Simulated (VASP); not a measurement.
# TbSbO4 (P4/mmm) in VASP: relaxation of cell and atoms with PBE

Aim: the relaxation of cell and atoms of TbSbO4 with PBE.

All numbers are computed with VASP 6.6.1; they aren't measurements. Logs are shortened: lines on timing, memory, paths and dates and some standing lists are left out, and cuts for length are marked.

## Step 1: The cell of the first run

It takes space group P4/mmm (No. 123, tetragonal). Conventional cell: a = 3.680 Å, b = 3.680 Å, c = 5.378 Å, α = 90.00°, β = 90.00°, γ = 90.00°. Tb (site symmetry 4/mmm) has 8 O at 2.35 Å within 3.1 Å. Sb (site symmetry 4/mmm) has 8 O at 2.21 Å within 2.9 Å. O (site symmetry 2mm) has 2 Sb at 2.21 Å and 2 Tb at 2.35 Å and 6 O at 2.47 to 2.91 Å within 3.0 Å.

The cell was built from a structure type or drawn by symmetry, and may not be a known phase.

## Step 2: Relaxation of cell and atoms, PBE

Contents of INCAR:

```
PREC = Accurate
ENCUT = 600
EDIFF = 1E-7
ISMEAR = 0
SIGMA = 0.1
LREAL = F
LASPH = T
NELM = 200
ALGO = Normal
ISIF = 3
LWAVE = F
LCHARG = F
GGA = PE
IBRION = 2
NSW = 100
EDIFFG = -0.01
GGA_COMPAT = F
NELMIN = 4
LMAXMIX = 6
```

Contents of KPOINTS:

```
regular mesh
0
Gamma
  10 10 8
```

Contents of POSCAR:

```
TbSbO4
1.0
    3.6796556124      0.0000000000      0.0000000000
    0.0000000000      3.6796556124      0.0000000000
    0.0000000000      0.0000000000      5.3781133176
Tb Sb O
1 1 4
Direct
    0.5000000000      0.5000000000      0.5000000000
    0.0000000000      0.0000000000      0.0000000000
    0.5000000000      0.0000000000      0.7707553992
    0.0000000000      0.5000000000      0.2292446008
    0.5000000000      0.0000000000      0.2292446008
    0.0000000000      0.5000000000      0.7707553992
```

Potentials or basis: VASP PAW PBE potentials, release 64 (Tb_3, Sb, O), 4f in core.

Launch:

```console
$ cat potpaw_PBE.64/Tb_3/POTCAR potpaw_PBE.64/Sb/POTCAR potpaw_PBE.64/O/POTCAR > POTCAR
$ mpirun -np 1 vasp_std > vasp.out
```

OUTCAR:

```text
PREC = Accurate
   ENCUT = 600
   EDIFF = 1E-7
   ISMEAR = 0
   LREAL = F
   LASPH = T
   NELM = 200
   ISIF = 3
   GGA = PE
   IBRION = 2
   NSW = 100
   EDIFFG = -0.01
   NELMIN = 4

 ion  position               nearest neighbor table
   1  0.500  0.500  0.500-   3 2.35   4 2.35   5 2.35   6 2.35   3 2.35   5 2.35   4 2.35   6 2.35
                             2 3.74   2 3.74   2 3.74   2 3.74   2 3.74   2 3.74   2 3.74   2 3.74
   2  0.000  0.000  0.000-   3 2.21   4 2.21   5 2.21   6 2.21   4 2.21   6 2.21   3 2.21   5 2.21
                             1 3.74   1 3.74   1 3.74   1 3.74   1 3.74   1 3.74   1 3.74   1 3.74
   3  0.500  0.000  0.771-   2 2.21   2 2.21   1 2.35   1 2.35
   4  0.000  0.500  0.229-   2 2.21   2 2.21   1 2.35   1 2.35
   5  0.500  0.000  0.229-   2 2.21   2 2.21   1 2.35   1 2.35
   6  0.000  0.500  0.771-   2 2.21   2 2.21   1 2.35   1 2.35

  LATTYP: Found a simple tetragonal cell.
 ALAT       =     3.6796556124
 C/A-ratio  =     1.4615806163

  Lattice vectors:

 A1 = (   3.6796556124,   0.0000000000,   0.0000000000)
 A2 = (   0.0000000000,   3.6796556124,   0.0000000000)
 A3 = (   0.0000000000,   0.0000000000,   5.3781133176)

Analysis of symmetry for initial positions (statically):
=====================================================================
 Subroutine PRICEL returns:
 Original cell was already a primitive cell.

 Routine SETGRP: Setting up the symmetry group for a
 simple tetragonal supercell.

 Subroutine GETGRP returns: Found 16 space group operations
 (whereof 16 operations were pure point group operations)
 out of a pool of 16 trial point group operations.

The static configuration has the point symmetry D_4h.

Analysis of symmetry for dynamics (positions and initial velocities):
=====================================================================
 Subroutine PRICEL returns:
 Original cell was already a primitive cell.

 Routine SETGRP: Setting up the symmetry group for a
 simple tetragonal supercell.

 Subroutine GETGRP returns: Found 16 space group operations
 (whereof 16 operations were pure point group operations)
 out of a pool of 16 trial point group operations.

The dynamic configuration has the point symmetry D_4h.

 Subroutine INISYM returns: Found 16 space group operations
 (whereof 16 operations are pure point group operations),
 and found     1 'primitive' translations

----------------------------------------------------------------------------------------

                                     Primitive cell
[... 104 lines left out ...]
   NFREE  =      1    steps in history (QN), initial steepest desc. (CG)
   ISIF   =      3    stress and relaxation
   ISYM   =      2    0-nonsym 1-usesym 2-fastsym
   POTIM  = 0.5000    time-step for ionic-motion
   TEBEG  =    0.0;   TEEND  =   0.0 temperature during run
   PSTRESS=    0.0 pullay stress
   NELECT =      38.0000    total number of electrons
   NUPDOWN=      -1.0000    fix difference up-down
   EMIN   =  10.00;   EMAX   =-10.00  energy-range for DOS
   EFERMI =   0.00;   METHOD = LEGACY
   ISMEAR =     0;   SIGMA  =   0.10  broadening in eV -4-tet -1-fermi 0-gaus
   EFERMI_NEDOS =   21; number of points for ismear=-14 and -15
   IALGO  =     38    algorithm
   IMIX   =      4    mixing-type and parameters
     AMIX     =   0.40;   BMIX     =  1.00
     AMIX_MAG =   1.60;   BMIX_MAG =  1.00
  volume/ion in A,a.u.               =      12.14        81.90
  Fermi-wavevector in a.u.,A,eV,Ry     =   1.318018  2.490692 23.635644  1.737171
  Thomas-Fermi vector in A             =   2.448018
   LORBIT       =      0    0 simple, 1 ext, 2 COOP (PROOUT), +10 PAW based schemes
   GGA     = PE    functional components
   LHFCALC =     F    Hartree Fock is set to
   AEXX    =    0.0000 exact exchange contribution
   IVDW    =     0    specifies the selected vdW correction
   LEPSILON=     F    determine dielectric tensor
   LRPA    =     F    only Hartree local field effects (RPA)
 conjugate gradient relaxation of ions
 non-spin polarized calculation
 Gauss-broadening in eV      SIGMA  =   0.10
  energy-cutoff  :      600.00
  volume of cell :       72.82
 maximum number of plane-waves:      2461
 NGX is ok and might be reduce to    30
   NGX = 15   NGY = 15   NGZ = 21

--------------------------------------- Ionic step        1  -------------------------------------------

 number of electron      37.9999980 magnetization

 Free energy of the ion-electron system (eV)
  ---------------------------------------------------
  ext. energy  EPLUGINS =         0.00000000
  ---------------------------------------------------
  free energy    TOTEN  =       -41.00875058 eV

  energy without entropy =      -41.00587370  energy(sigma->0) =      -41.00731214

------------------------ aborting loop because EDIFF is reached ----------------------------------------

  FORCE on cell =-STRESS in cart. coord.  units (eV):
  Direction    XX          YY          ZZ          XY          YZ          ZX
  --------------------------------------------------------------------------------------
  -------------------------------------------------------------------------------------
  Total       -0.3214675     -0.3214675     -0.2367200      0.0000000      0.0000000     -0.0000000
  in kB       -7.0729962     -7.0729962     -5.2083627      0.0000000      0.0000000     -0.0000000
  external PRESSURE =      -6.4514517 kB  Pullay stress =       0.0000000 kB
[... 107 lines left out ...]
--------------------------------------- Ionic step        4  -------------------------------------------

 number of electron      37.9999980 magnetization

 Free energy of the ion-electron system (eV)
  ---------------------------------------------------
  ext. energy  EPLUGINS =         0.00000000
  ---------------------------------------------------
  free energy    TOTEN  =       -41.00988394 eV

  energy without entropy =      -41.00707329  energy(sigma->0) =      -41.00847861

 E-fermi :   5.2256     XC(G=0): -11.2631

 val. band max:        5.2212283048   @ k =   0.4000   0.4000   0.0000
 cond. band min:       5.2319117068   @ k =   0.5000   0.5000   0.3750
 fundamental gap:      0.0106834020
 Fermi energy:         5.2255959113

 k-point     1 :       0.0000    0.0000    0.0000
  band No.  band energies     occupation
      1     -15.6033      2.00000
      2     -14.7866      2.00000
      3     -14.7866      2.00000
      4     -13.8406      2.00000
      5     -11.2840      2.00000
      6     -11.0555      2.00000
[... 613 lines left out ...]
     22      11.0513      0.00000
     23      11.3887      0.00000

 [... further k-points ...]
[... 5 lines left out ...]
  --------------------------------------------------------------------------------------
  -------------------------------------------------------------------------------------
  Total       -0.0100873     -0.0100873      0.0334071      0.0000000      0.0000000     -0.0000000
  in kB       -0.2228361     -0.2228361      0.7379900      0.0000000      0.0000000     -0.0000000
  external PRESSURE =       0.0974392 kB  Pullay stress =       0.0000000 kB
[... 21 lines left out ...]
  FREE ENERGIE OF THE ION-ELECTRON SYSTEM (eV)
  ---------------------------------------------------
  free  energy   TOTEN  =       -41.0098839416 eV

  energy  without entropy=      -41.0070732884  energy(sigma->0) =      -41.00847861

 reached required accuracy - stopping structural energy minimisation
```

OSZICAR:

```text
N       E                     dE             d eps       ncg     rms          rms(c)
DAV:   1     0.330932176007E+03    0.33093E+03   -0.20692E+04  4830   0.175E+03
DAV:   2    -0.203134296235E+02   -0.35125E+03   -0.34400E+03  6403   0.426E+02
DAV:   3    -0.478516264355E+02   -0.27538E+02   -0.27178E+02  5775   0.116E+02
[... 37 lines left out ...]
DAV:   3    -0.410098892073E+02    0.37705E-04   -0.81111E-05  6118   0.727E-02    0.354E-02
DAV:   4    -0.410098847227E+02    0.44847E-05   -0.18402E-05  5761   0.336E-02    0.108E-02
DAV:   5    -0.410098841695E+02    0.55320E-06   -0.15651E-06  6271   0.935E-03    0.305E-03
DAV:   6    -0.410098840270E+02    0.14243E-06   -0.10168E-07  3864   0.277E-03    0.164E-03
DAV:   7    -0.410098839416E+02    0.85420E-07   -0.63179E-08  3465   0.208E-03
   4 F= -.41009884E+02 E0= -.41008479E+02  d E =-.166556E-03
```

CONTCAR:

```text
TbSbO4
   1.00000000000000
     3.6728065766310092    0.0000000000000000   -0.0000000000000000
     0.0000000000000000    3.6728065766310092    0.0000000000000000
     0.0000000000000000    0.0000000000000000    5.3765462010467155
  Tb              Sb              O
     1     1     4
Direct
     0.5000000000000000    0.5000000000000000    0.5000000000000000
     0.0000000000000000    0.0000000000000000    0.0000000000000000
     0.5000000000000000    0.0000000000000000    0.7714328764161726
     0.0000000000000000    0.5000000000000000    0.2285671235838273
     0.5000000000000000    0.0000000000000000    0.2285671235838273
     1.0000000000000000    0.5000000000000000    0.7714328764161726

  0.00000000E+00  0.00000000E+00  0.00000000E+00
  0.00000000E+00  0.00000000E+00  0.00000000E+00
  0.00000000E+00  0.00000000E+00  0.00000000E+00
  0.00000000E+00  0.00000000E+00  0.00000000E+00
  0.00000000E+00  0.00000000E+00  0.00000000E+00
  0.00000000E+00  0.00000000E+00  0.00000000E+00
```

Wall time 4.3 min (1 thread of Intel Xeon 6975P-C (Granite Rapids), shared host); peak memory 0.36 GiB.

Results:

```
Free energy                           : -41.0099 eV
Relaxed volume                        : 12.09 Å³/atom
Relaxed cell                          : a = 3.673 Å, b = 3.673 Å, c = 5.377 Å, α = 90.00°, β = 90.00°, γ = 90.00°
Space group after relaxing (to 0.1 Å) : P4/mmm (No. 123)
Energy gained by relaxing             : 0.2 meV/atom
Ionic steps                           : 4
Pressure after relaxing               : 0.0 GPa
Band gap on the k mesh                : zero (bands 19 and 20 overlap by 0.74 eV)
```

Step by step:
```
step  energy change (eV)  largest force (eV/Å)  pressure (GPa)  volume (Å³)
   1              0.0000                0.0672           -0.65        72.82
   2             -0.0007                0.0049            0.55        72.31
   3             -0.0010                0.0270            0.13        72.48
   4             -0.0011                0.0007            0.01        72.53
```

Final structure:
```
Tb Sb O
1.0
     3.67281    0.00000    0.00000
     0.00000    3.67281    0.00000
     0.00000    0.00000    5.37655
Tb Sb O
1 1 4
Direct
  0.50000 0.50000 0.50000
  0.00000 0.00000 0.00000
  0.50000 0.00000 0.77143
  0.00000 0.50000 0.22857
  0.50000 0.00000 0.22857
  0.00000 0.50000 0.77143
```

Caveat: spin-orbit coupling is left out, which moves the levels of the heavy elements; the 4f electrons are frozen in the core, so they carry no moment and show no levels; the run has no spin polarisation. Spin polarisation is off, so any magnetic state and its effect on volume and gap are missing.
